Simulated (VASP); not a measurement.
Input of a VASP 6.6.1 run:

INCAR

```
PREC     = Accurate       # precision mode
ENCUT    = 500            # plane-wave cutoff, eV
EDIFF    = 1E-6           # SCF threshold, eV
ISMEAR   = -1             # smearing method
SIGMA    = 0.05           # smearing width, eV
LREAL    = F              # projectors in reciprocal space
LASPH    = T              # aspherical terms in the spheres
NELM     = 120            # most SCF steps
ALGO     = Normal         # electronic algorithm
ISIF     = 2              # what is computed and relaxed
LWAVE    = F              # write WAVECAR
LCHARG   = F              # write CHGCAR
GGA      = CA             # functional
NBANDS   = 11             # bands
GGA_COMPAT= F
```

KPOINTS

```
regular mesh
0
Gamma
  22 22 22
```

The input POSCAR:

```
Pt
1.0
    0.0000000000      1.9468700150      1.9468700150
    1.9468700150      0.0000000000      1.9468700150
    1.9468700150      1.9468700150      0.0000000000
Pt
1
Direct
    0.0000000000      0.0000000000      0.0000000000
```

Potentials or basis: VASP PAW LDA potentials, release 64 (Pt).

Launch:

```sh
$ cat potpaw_LDA.64/Pt/POTCAR > POTCAR
$ mpirun -np 1 vasp_std > vasp.out
```

Problem. Predict the pressure.

Solution. 0.8 GPa.

Problem. Estimate the band gap on the k mesh.

Solution. Zero (bands 5 and 6 overlap by 2.32 eV).

Caveat: spin-orbit coupling is left out, which moves the levels of the heavy elements.

Run time: the LDA single point behind this took 51 s (wall time) on one MPI rank of Intel Xeon (Emerald Rapids). The host was shared with other jobs, which can slow a run.
